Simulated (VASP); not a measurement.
Wanted: the native input for a VASP 6.6.1 run.

```yaml
Task: single point
Functional: PBE
Potentials_or_basis: VASP PAW PBE potentials, release 64 (Ge_d)
Cutoff: 520 eV
k_mesh: 16 × 16 × 16
Occupations: fermi-dirac, width 0.08 eV
Spin: no spin polarisation
Dipole_correction: no
Further_INCAR_settings: ALGO = Normal; EDIFF = 1e-06; NBANDS = 13
```

The structure of Ge lies in POSCAR:

```
Ge
1.0
    0.0000000000      2.0960223813      2.0960223813
    2.0960223813      0.0000000000      2.0960223813
    2.0960223813      2.0960223813      0.0000000000
Ge
1
Direct
    0.0000000000      0.0000000000      0.0000000000
```

This cell differs from its parent crystal: volume scaled by 0.9405.

These files were run (other wordings do the same):

INCAR

```
PREC     = Accurate       # precision mode
ENCUT    = 520            # plane-wave cutoff, eV
EDIFF    = 1E-6           # SCF threshold, eV
ISMEAR   = -1             # smearing method
SIGMA    = 0.08           # smearing width, eV
LREAL    = False          # projectors in reciprocal space
LASPH    = True           # aspherical terms in the spheres
NELM     = 60             # most SCF steps
ALGO     = Normal         # electronic algorithm
ISIF     = 2              # what is computed and relaxed
LWAVE    = False          # write WAVECAR
LCHARG   = True           # write CHGCAR
GGA      = PE             # functional
LELF     = True           # ELF
LVHAR    = True         
NBANDS   = 13             # bands
```

KPOINTS

```
regular mesh
0
Gamma
  16 16 16
```

Potentials or basis: VASP PAW PBE potentials, release 64 (Ge_d).

Launch:

```bash
$ cat potpaw_PBE.64/Ge_d/POTCAR > POTCAR
$ mpirun -np 1 vasp_std > vasp.out
```

It gave:

| Property | Result |
| --- | --- |
| Pressure | 4.3 GPa |
| Band gap on the k mesh | zero (band 7 reaches 16.30 eV, above the bottom of band 8 at 4.65 eV) |

Run time: 8.7 s on 1 thread of Intel(R) Xeon(R) 6975P-C (Granite Rapids), with other jobs on the host, peak memory 0.15 GiB.
